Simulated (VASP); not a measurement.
**H: single point with PBEsol**

H:

```
H
1.0
    -1.69153    1.69153    2.05847
     1.69153   -1.69153    2.05847
     1.69153    1.69153   -2.05847
H
2
Direct
  0.08020 0.08980 0.99823
  0.90717 0.90477 0.99063
```

| Item | Value |
| --- | --- |
| Program | VASP 6.6.1 |
| Task | single point |
| Functional | PBEsol |
| Potentials or basis | VASP PAW PBE potentials, release 64 (H) |
| Cutoff | 500 eV |
| k mesh | 7 × 7 × 7 |
| Occupations | fermi-dirac, width 0.05 eV |
| Spin | no spin polarisation |
| Dipole correction | no |
| Further INCAR settings | ALGO = Normal; EDIFF = 1e-06; NBANDS = 8 |

```json
{
  "Pressure": "2.2 GPa",
  "Largest force": "1.388 eV/Å",
  "Band gap on the k mesh": "9.16 eV (least direct gap 9.92 eV)"
}
```

Forces on the atoms (eV/Å):
```
H    0.062 -0.014  1.387
H   -0.062  0.014 -1.387
```

Stress tensor (GPa, compression positive):
```
-0.10  0.00  0.30
 0.00 -0.11 -0.07
 0.30 -0.07  6.67
```

Levels at points of the mesh, in eV from the valence-band top:
| k point | band 1 | band 2 | band 3 | band 4 | band 5 | band 6 |
| --- | --- | --- | --- | --- | --- | --- |
| (0.00, 0.00, 0.00) | -2.30 | 13.56 | 17.50 | 23.55 | 23.55 | 25.69 |

Wall time 29 s on 1 thread of Intel(R) Xeon(R) Platinum 8259CL CPU @ 2.50GHz (Skylake/Cascade Lake) (shared host), peak memory 0.14 GiB.

Caveat: the stress differs along the axes, from -0 to 7 GPa; this functional lacks dispersion, which holds the molecules together, so the pressure and a relaxed volume are unreliable; the PAW data sets were made with another functional, which shifts forces and pressure a little. A k mesh can miss the band edges.
